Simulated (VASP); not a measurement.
# ZnO (P1) in VASP: a series of runs, part 2 of 2

VASP 6.6.1.

## (3) Single point, PBE (mode 4 frozen in at -0.256 Å and mode 12 at -0.099 Å (largest displacements))

INCAR reads:

```
PREC = Accurate ; ENCUT = 520
EDIFF = 1E-7 ; ISMEAR = 0
SIGMA = 0.05 ; LREAL = False
LASPH = True ; NELM = 100
ALGO = Normal ; ISIF = 2
LWAVE = False ; LCHARG = False
GGA = PE ; NBANDS = 26
```

KPOINTS reads:

```
Automatic mesh
0
Gamma
  9 9 6
```

POSCAR reads:

```
ZnO
1.0
    3.2790867922      0.0000000000      0.0000000000
   -1.6395433961      2.8397724632      0.0000000000
    0.0000000000      0.0000000000      5.2928719384
Zn O
2 2
Direct
    0.2552628167      0.6666666667      0.0024999806
    0.7447371833      0.3333333333      0.5004617812
    0.3959991064      0.6666666667      0.3619147179
    0.6040008936      0.3333333333      0.8993235203
```

Potentials or basis: VASP PAW PBE potentials, release 64 (Zn, O).

Command:

```console
> cat potpaw_PBE.64/Zn/POTCAR potpaw_PBE.64/O/POTCAR > POTCAR
> mpirun -np 1 vasp_std > vasp.out
```

OUTCAR:

```text
PREC = Accurate
   ENCUT = 520
   EDIFF = 1E-7
   ISMEAR = 0
   LREAL = False
   LASPH = True
   NELM = 100
   ISIF = 2
   GGA = PE

 ion  position               nearest neighbor table
   1  0.255  0.667  0.002-   4 1.93   3 1.96   4 1.97   4 2.01   2 3.02   2 3.04
   2  0.745  0.333  0.500-   3 1.99   3 2.03   3 2.07   4 2.16   1 3.02   1 3.04
   3  0.396  0.667  0.362-   1 1.96   2 1.99   2 2.03   2 2.07
   4  0.604  0.333  0.899-   1 1.93   1 1.97   1 2.01   2 2.16

  LATTYP: Found a hexagonal cell.
 ALAT       =     3.2790867922
 C/A-ratio  =     1.6141298702

  Lattice vectors:

 A1 = (   3.2790867922,   0.0000000000,   0.0000000000)
 A2 = (  -1.6395433961,   2.8397724632,   0.0000000000)
 A3 = (   0.0000000000,   0.0000000000,   5.2928719384)

Analysis of symmetry for initial positions (statically):
=====================================================================
 Subroutine PRICEL returns:
 Original cell was already a primitive cell.

 Routine SETGRP: Setting up the symmetry group for a
 hexagonal supercell.

 Subroutine GETGRP returns: Found  1 space group operations
 (whereof  1 operations were pure point group operations)
 out of a pool of 24 trial point group operations.

The static configuration has the point symmetry C_1 .

Analysis of symmetry for dynamics (positions and initial velocities):
=====================================================================
 Subroutine PRICEL returns:
 Original cell was already a primitive cell.

 Routine SETGRP: Setting up the symmetry group for a
 hexagonal supercell.

 Subroutine GETGRP returns: Found  1 space group operations
 (whereof  1 operations were pure point group operations)
 out of a pool of 24 trial point group operations.

The dynamic configuration has the point symmetry C_1 .

 Subroutine INISYM returns: Found  1 space group operations
 (whereof  1 operations are pure point group operations),
 and found     1 'primitive' translations

----------------------------------------------------------------------------------------

                                     Primitive cell

  volume of cell :      49.2865

  direct lattice vectors                    reciprocal lattice vectors
     3.279086792  0.000000000  0.000000000     0.304962956  0.176070445  0.000000000
    -1.639543396  2.839772463  0.000000000     0.000000000  0.352140889  0.000000000
     0.000000000  0.000000000  5.292871938     0.000000000  0.000000000  0.188933345

  length of vectors
     3.279086792  3.279086792  5.292871938     0.352140889  0.352140889  0.188933345

  position of ions in fractional coordinates (direct lattice)
     0.255262817  0.666666667  0.002499981
     0.744737183  0.333333333  0.500461781
     0.395999106  0.666666667  0.361914718
     0.604000894  0.333333333  0.899323520

  ion indices of the primitive-cell ions
   primitive index   ion index
                 1           1
                 2           2
                 3           3
                 4           4

----------------------------------------------------------------------------------------

 KPOINTS: Automatic mesh

Automatic generation of k-mesh.
 Grid dimensions read from file:
 generate k-points for:    9    9    6

 Generating k-lattice:

  Cartesian coordinates                     Fractional coordinates (reciprocal lattice)
     0.033884773  0.019563383  0.000000000     0.111111111  0.000000000  0.000000000
     0.000000000  0.039126765  0.000000000     0.000000000  0.111111111  0.000000000
     0.000000000  0.000000000  0.031488891     0.000000000  0.000000000  0.166666667

  Length of vectors
     0.039126765  0.039126765  0.031488891

  Shift w.r.t. Gamma in fractional coordinates (k-lattice)
     0.000000000  0.000000000  0.000000000

 Subroutine IBZKPT returns following result:
 ===========================================

 Found    244 irreducible k-points:

 Following reciprocal coordinates:
            Coordinates               Weight
  0.000000  0.000000  0.000000      1.000000
  0.111111  0.000000  0.000000      2.000000
  0.000000  0.111111  0.000000      2.000000
 -0.111111  0.111111  0.000000      2.000000
  0.222222 -0.000000  0.000000      2.000000
  0.000000  0.222222  0.000000      2.000000
[... 16 lines left out ...]
  0.333333  0.111111  0.000000      2.000000
 -0.111111  0.444444  0.000000      2.000000
 [... further k-points ...]
   k-points           NKPTS =    244   k-points in BZ     NKDIM =    244   number of bands    NBANDS=     26
   number of dos      NEDOS =    301   number of ions     NIONS =      4
   total plane-waves  NPLWV =  23040
   dimension x,y,z NGX =    24 NGY =   24 NGZ =   40
   dimension x,y,z NGXF=    48 NGYF=   48 NGZF=   80
   ions per type =               2   2
   NGX,Y,Z   is equivalent  to a cutoff of  12.17, 12.17, 12.56 a.u.
   NGXF,Y,Z  is equivalent  to a cutoff of  24.34, 24.34, 25.13 a.u.
 SYSTEM =  unknown system
   PREC   = accura    normal or accurate (medium, high low for compatibility)
   ISTART =      0    job   : 0-new  1-cont  2-samecut
   ICHARG =      2    charge: 1-file 2-atom 10-const
   ISPIN  =      1    spin polarized calculation?
   LNONCOLLINEAR =      F non collinear calculations
   LSORBIT =      F    spin-orbit coupling
   LASPH  =      T    aspherical Exc in radial PAW
   ENCUT  =  520.0 eV  38.22 Ry    6.18 a.u.   6.10  6.10  9.84*2*pi/ulx,y,z
   NELM   =    100;   NELMIN=  2; NELMDL= -5     # of ELM steps
   EDIFF  = 0.1E-06   stopping-criterion for ELM
   LREAL  =      F    real-space projection
   EDIFFG = 0.1E-05   stopping-criterion for IOM
   NSW    =      0    number of steps for IOM
   IBRION =     -1    ionic relax: 0-MD 1-quasi-New 2-CG
   NFREE  =      0    steps in history (QN), initial steepest desc. (CG)
   ISIF   =      2    stress and relaxation
   ISYM   =      2    0-nonsym 1-usesym 2-fastsym
   POTIM  = 0.5000    time-step for ionic-motion
   TEBEG  =    0.0;   TEEND  =   0.0 temperature during run
   PSTRESS=    0.0 pullay stress
   NELECT =      36.0000    total number of electrons
   NUPDOWN=      -1.0000    fix difference up-down
   EMIN   =  10.00;   EMAX   =-10.00  energy-range for DOS
   EFERMI =   0.00;   METHOD = LEGACY
   ISMEAR =     0;   SIGMA  =   0.05  broadening in eV -4-tet -1-fermi 0-gaus
   EFERMI_NEDOS =   21; number of points for ismear=-14 and -15
   IALGO  =     38    algorithm
   IMIX   =      4    mixing-type and parameters
     AMIX     =   0.40;   BMIX     =  1.00
     AMIX_MAG =   1.60;   BMIX_MAG =  1.00
  volume/ion in A,a.u.               =      12.32        83.15
  Fermi-wavevector in a.u.,A,eV,Ry     =   1.474347  2.786112 29.574972  2.173699
  Thomas-Fermi vector in A             =   2.589129
   LORBIT       =      0    0 simple, 1 ext, 2 COOP (PROOUT), +10 PAW based schemes
   GGA     = PE    functional components
   LHFCALC =     F    Hartree Fock is set to
   AEXX    =    0.0000 exact exchange contribution
   IVDW    =     0    specifies the selected vdW correction
   LEPSILON=     F    determine dielectric tensor
   LRPA    =     F    only Hartree local field effects (RPA)
 non-spin polarized calculation
 Gauss-broadening in eV      SIGMA  =   0.05
  energy-cutoff  :      520.00
  volume of cell :       49.29
 maximum number of plane-waves:      1350
   NGX = 13   NGY = 13   NGZ = 19

 number of electron      36.0000024 magnetization

 Free energy of the ion-electron system (eV)
  ---------------------------------------------------
  ext. energy  EPLUGINS =         0.00000000
  ---------------------------------------------------
  free energy    TOTEN  =       -17.57220332 eV

  energy without entropy =      -17.57220332  energy(sigma->0) =      -17.57220332

 E-fermi :   1.1891     XC(G=0): -10.7568

 val. band max:        0.9186588142   @ k =   0.0000   0.0000   0.0000
 cond. band min:       1.5166922495   @ k =   0.0000   0.0000   0.0000
 fundamental gap:      0.5980334353
 Fermi energy:         1.1890720402

 k-point     1 :       0.0000    0.0000    0.0000
  band No.  band energies     occupation
      1     -16.8968      2.00000
      2     -16.1713      2.00000
      3      -4.8774      2.00000
      4      -4.7966      2.00000
      5      -4.6239      2.00000
      6      -4.5118      2.00000
[... 685 lines left out ...]
     25      13.5521      0.00000
     26      15.0974      0.00000

 [... further k-points ...]

------------------------ aborting loop because EDIFF is reached ----------------------------------------

  FORCE on cell =-STRESS in cart. coord.  units (eV):
  Direction    XX          YY          ZZ          XY          YZ          ZX
  --------------------------------------------------------------------------------------
  -------------------------------------------------------------------------------------
  Total       -0.0420165      0.2994341      0.1072714      0.1996675      0.0356279      0.3958441
  in kB       -1.3658490      9.7338348      3.4871178      6.4906794      1.1581720     12.8678781
  external PRESSURE =       3.9517012 kB  Pullay stress =       0.0000000 kB

 VOLUME and BASIS-vectors are now :
 -----------------------------------------------------------------------------
  energy-cutoff  :      520.00
  volume of cell :       49.29
      direct lattice vectors                 reciprocal lattice vectors
     3.279086792  0.000000000  0.000000000     0.304962956  0.176070445  0.000000000
    -1.639543396  2.839772463  0.000000000     0.000000000  0.352140889  0.000000000
     0.000000000  0.000000000  5.292871938     0.000000000  0.000000000  0.188933345

 POSITION                                       TOTAL-FORCE (eV/Angst)
 -----------------------------------------------------------------------------------
     -0.25600      1.89318      0.01323         0.445657      0.082045     -0.171052
      1.89554      0.94659      2.64888        -0.564424     -0.082109      0.201936
      0.20549      1.89318      1.91557        -0.008600      0.086936      1.330831
      1.43406      0.94659      4.76000         0.127367     -0.086872     -1.361715
 -----------------------------------------------------------------------------------
    total drift:                               -0.000323      0.000152     -0.000802

  FREE ENERGIE OF THE ION-ELECTRON SYSTEM (eV)
  ---------------------------------------------------
  free  energy   TOTEN  =       -17.5722033180 eV

  energy  without entropy=      -17.5722033180  energy(sigma->0) =      -17.57220332
```

OSZICAR:

```text
N       E                     dE             d eps       ncg     rms          rms(c)
DAV:   1     0.296240546891E+03    0.29624E+03   -0.18134E+04 12866   0.199E+03
DAV:   2     0.112512189628E+02   -0.28499E+03   -0.26708E+03 13424   0.408E+02
DAV:   3    -0.202829411312E+02   -0.31534E+02   -0.31112E+02 14036   0.138E+02
DAV:   4    -0.209017886049E+02   -0.61885E+00   -0.61753E+00 14182   0.200E+01
DAV:   5    -0.209048661720E+02   -0.30776E-02   -0.30774E-02 13830   0.145E+00    0.141E+01
DAV:   6    -0.174084488796E+02    0.34964E+01   -0.70113E+00 20668   0.673E+01    0.845E+00
DAV:   7    -0.176162472030E+02   -0.20780E+00   -0.30686E+00 13000   0.177E+01    0.517E+00
DAV:   8    -0.176256519408E+02   -0.94047E-02   -0.58049E-01 18420   0.924E+00    0.168E+00
DAV:   9    -0.175697207490E+02    0.55931E-01   -0.12039E-01 18726   0.692E+00    0.308E-01
DAV:  10    -0.175719333234E+02   -0.22126E-02   -0.32979E-02 12840   0.146E+00    0.863E-02
DAV:  11    -0.175721659180E+02   -0.23259E-03   -0.62669E-04 13722   0.447E-01    0.339E-02
DAV:  12    -0.175721936446E+02   -0.27727E-04   -0.74012E-05 14442   0.355E-01    0.187E-02
DAV:  13    -0.175722029487E+02   -0.93041E-05   -0.25236E-05 13422   0.427E-02    0.142E-02
DAV:  14    -0.175722038979E+02   -0.94918E-06   -0.44055E-06 14766   0.291E-02    0.703E-03
DAV:  15    -0.175722035042E+02    0.39366E-06   -0.17810E-06 18472   0.310E-02    0.308E-03
DAV:  16    -0.175722033851E+02    0.11913E-06   -0.55507E-07 14248   0.996E-03    0.107E-03
DAV:  17    -0.175722033180E+02    0.67103E-07   -0.95915E-08  7416   0.532E-03
   1 F= -.17572203E+02 E0= -.17572203E+02  d E =-.115255E-16
```

Run time: 2.4 min. Hardware: 1 thread of Intel Xeon Platinum 8488C (Sapphire Rapids), shared host; peak memory 0.35 GiB.

Results:

- Free energy: -17.5722 eV
- Pressure: 0.4 GPa
- Largest force: 1.370 eV/Å
- Band gap on the k mesh: 0.60 eV, direct

Forces in eV/Å, atoms in the order of the input:
```
Zn   0.446  0.082 -0.171
Zn  -0.564 -0.082  0.202
O   -0.009  0.087  1.331
O    0.127 -0.087 -1.362
```

Caveat: the cell differs from its parent crystal (mode 4 frozen in at -0.256 Å and mode 12 at -0.099 Å (largest displacements)); forces of over 1 eV/Å act on the atoms, so gaps and moduli don't describe the material at rest.
